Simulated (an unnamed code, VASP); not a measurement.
# Two plane-wave programs on Ga2BSb3

```
Ga B Sb
1.0
     3.39672    0.00000    0.00000
     0.00000    3.39672    0.00000
     0.00000    0.00000   12.90769
Ga B Sb
2 1 3
Direct
  0.50000 0.50000 0.84166
  0.50000 0.50000 0.15834
  0.00000 0.00000 0.50000
  0.00000 0.00000 0.00000
  0.00000 0.00000 0.33356
  0.00000 0.00000 0.66644
```

Alike in both runs: task relaxation of cell and atoms; functional PBE; k mesh 6 × 6 × 2; occupations gaussian, width 0.1 eV; no spin polarisation.

|  | VASP | unnamed code |
| --- | --- | --- |
| version | VASP 6.6.1 | unnamed code |
| potentials or method | VASP PAW PBE potentials, release 64 (Ga_d, B, Sb) | scalar-relativistic, plane waves, PAW |
| plane-wave cutoff (eV) | 600 | 420 |
| valence electrons in the cell | 44 | 74 |

```tsv
	VASP	unnamed code	unnamed code less VASP
gap on the k mesh at the Fermi level, each at its own relaxed structure (eV)	none	none	-
relaxed volume (Å³/atom)	26.62	26.23	-0.386
relaxed length of the cell vector where the two differ most in proportion (Å)	15.641	15.466	-0.1744
```

A gap of «none» marks a metal or a gap that the smearing closes. VASP's potentials hold 44 valence electrons a cell and the unnamed code's 74, so a difference there can come from the potentials and not from the codes.

Spin-orbit coupling is off throughout.

Run times:

- unnamed code: 226 s of wall time on 1 thread of an Intel Xeon at 2.7 GHz, started by `dft run input.yaml --threads 1 --pin off --max-ram 2560MiB --backend cpu --events-out ev --progress --plain --runs-dir out`.

Each run was timed once on a host shared with other jobs, which can slow it. The unnamed code's time covers its whole relaxation, of 14 steps. The unnamed code was a development build.
